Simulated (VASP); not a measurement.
# WC: single point with PBE+D3(BJ)

WC:

```
CELL_PARAMETERS angstrom
-3.03254 -5.25251 0.00000
4.54881 -2.62625 0.00000
0.00000 0.00000 5.92846
ATOMIC_POSITIONS crystal
W 0.71758 0.48259 0.00572
W 0.70063 0.46687 0.49861
W 0.45000 0.97334 0.00887
W 0.47646 0.98419 0.48311
W 0.21076 0.48440 0.01606
W 0.21918 0.49080 0.50202
W 0.96447 0.97803 0.00307
W 0.95927 0.98094 0.50983
C 0.47476 0.65227 0.24922
C 0.44114 0.66593 0.73893
C 0.19652 0.17342 0.23553
C 0.20769 0.16888 0.76529
C 0.98649 0.65781 0.24295
C 0.97054 0.63972 0.76367
C 0.73873 0.13789 0.22820
C 0.69882 0.10123 0.75735
```

```json
{
  "Program": "VASP 6.6.1",
  "Task": "single point",
  "Functional": "PBE",
  "Dispersion": "D3(BJ)",
  "Potentials or basis": "VASP PAW PBE potentials, release 64 (W_sv, C)",
  "Cutoff": "520 eV",
  "k mesh": "2 × 3 × 2",
  "Occupations": "fermi-dirac, width 0.17 eV",
  "Spin": "no spin polarisation",
  "Dipole correction": "no",
  "Further INCAR settings": "LREAL = Auto; ALGO = Normal; EDIFF = 1e-06; NBANDS = 86"
}
```

```
Pressure                   : -34.6 GPa
Largest force              : 2.827 eV/Å
Band gap on the k mesh     : zero (bands 72 and 73 overlap by 0.16 eV)
Dispersion energy per atom : -0.404 eV
```

Forces in eV/Å, atoms in the order of the input:
```
W   -0.199  0.562 -0.631
W    0.135 -1.833  0.645
W    0.056 -1.796 -1.667
W    0.312  1.408  2.135
W   -0.027 -0.818 -2.496
W    0.048  1.281  0.686
W   -0.082 -0.132 -0.771
W   -0.414 -0.491 -0.561
C   -0.195  0.381  0.090
C   -1.432 -0.777  0.480
C   -2.030 -0.244  1.631
C   -0.823  0.709 -0.960
C    0.692  1.455  1.081
C    0.698  0.677 -0.903
C    1.750  1.311  1.791
C    1.511 -1.693 -0.550
```

Stress tensor (GPa, compression positive):
```
-31.49   0.57   0.54
  0.57 -32.14   0.28
  0.54   0.28 -40.24
```

Levels at points of the mesh, in eV from the Fermi level:
| k point | band 70 | band 71 | band 72 | band 73 | band 74 | band 75 |
| --- | --- | --- | --- | --- | --- | --- |
| (0.00, 0.00, 0.00) | -0.54 | -0.40 | -0.25 | 0.03 | 0.75 | 0.86 |
| (0.50, 0.00, 0.00) | -0.85 | -0.03 | 0.19 | 0.41 | 0.45 | 0.66 |
| (0.00, 0.00, 0.50) | -1.01 | -0.11 | 0.04 | 0.14 | 0.52 | 0.54 |
| (0.50, 0.00, 0.50) | -1.02 | -0.89 | -0.83 | 0.08 | 0.28 | 0.57 |

It took 2.9 min on 1 thread of AMD EPYC 9R45 96-Core Processor (Zen 5), with other jobs on the host, peak memory 0.3 GiB.

Caveat: the k points lie up to 0.53 Å⁻¹ apart; the atoms stand as in a frame of molecular dynamics; spin-orbit coupling is left out, which moves the levels of the heavy elements; forces of over 1 eV/Å act on the atoms, so gaps and moduli don't describe the material at rest.
